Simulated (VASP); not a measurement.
TiSi, 2 atoms in the cell. The structure is monoclinic, space group C2/m (No. 12). Conventional cell: a = 3.633 Å, b = 4.235 Å, c = 3.805 Å, α = 90.00°, β = 92.86°, γ = 90.00°. Ti (site symmetry 2/m) has 8 Si at 2.56 to 2.85 Å and 4 Ti at 2.79 Å within 3.4 Å. Si (site symmetry 2/m) has 8 Ti at 2.56 to 2.85 Å and 4 Si at 2.79 Å within 3.4 Å.  This cell differs from its parent crystal: strain -0.0500 x Voigt [0, 0, 0, 0, 1, 0].

| Quantity | Value |
| --- | --- |
| Program | VASP 6.6.1 |
| Task | single point |
| Functional | LDA |
| Potentials or basis | VASP PAW LDA potentials, release 64 (Ti_sv, Si) |
| Cutoff | 520 eV |
| k mesh | 18 × 18 × 12 |
| Occupations | gaussian, width 0.15 eV |
| Spin | no spin polarisation |
| Dipole correction | no |
| Further INCAR settings | ALGO = Normal; EDIFF = 1e-07; NBANDS = 15 |

Potentials or basis: VASP PAW LDA potentials, release 64 (Ti_sv, Si).

Launch:

```console
$ cat potpaw_LDA.64/Ti_sv/POTCAR potpaw_LDA.64/Si/POTCAR > POTCAR
$ mpirun -np 1 vasp_std > vasp.out
```

Hardware: 1 thread of Intel(R) Xeon(R) Platinum 8488C (Sapphire Rapids), with other jobs on the host.

Q: How long does it take, and how much memory?

A: Wall time 3.2 min on 1 thread of Intel(R) Xeon(R) Platinum 8488C (Sapphire Rapids), with other jobs on the host, peak memory 0.52 GiB. Counts: scf iterations 14, k points 1037.
